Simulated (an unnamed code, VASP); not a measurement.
# One calculation of In2Se3, two programs

```
CELL_PARAMETERS angstrom
2.77132 -5.49597 0.00000
2.77132 5.49597 0.00000
0.00000 0.00000 6.01799
ATOMIC_POSITIONS crystal
In 0.00000 0.00000 0.00000
In 0.00000 0.00000 0.50000
Se 0.50000 0.50000 0.50000
Se 0.25042 0.74958 0.50000
Se 0.74958 0.25042 0.50000
```

Alike in both runs: functional PBE; k mesh 8 × 8 × 6; occupations gaussian, width 0.1 eV; no spin polarisation.

The unnamed code relaxed the structure, and its values are those at the end. VASP's run is a single point on that final structure, the one shown.

```csv
,VASP,unnamed code
version,VASP 6.6.1,unnamed code
potentials or method,"VASP PAW PBE potentials, release 64 (In_d, Se), cutoff 520 eV","scalar-relativistic, plane waves, PAW"
valence electrons in the cell,44,74
```

|  | VASP | unnamed code | unnamed code less VASP |
| --- | --- | --- | --- |
| gap on the k mesh at the Fermi level (eV) | none | none | - |
| pressure (GPa) | 0.0 | 0.0 | 0.00 |

A gap of «none» marks a metal or a gap that the smearing closes. VASP's potentials hold 44 valence electrons a cell and the unnamed code's 74, so a difference there can come from the potentials and not from the codes.

How long it took:

- unnamed code: 152 s of wall time on 1 thread of an Intel Xeon Platinum 8223CL (Skylake/Cascade Lake), started by `dft run input.yaml --threads 1 --pin off --max-ram 2560MiB --backend cpu --events-out ev --progress --plain --runs-dir out`.

Each time is that of a single run on a shared host, so it is rough. The unnamed code's time covers its whole relaxation, of 5 steps. The unnamed code was a development build. These times show the scale of the cost.
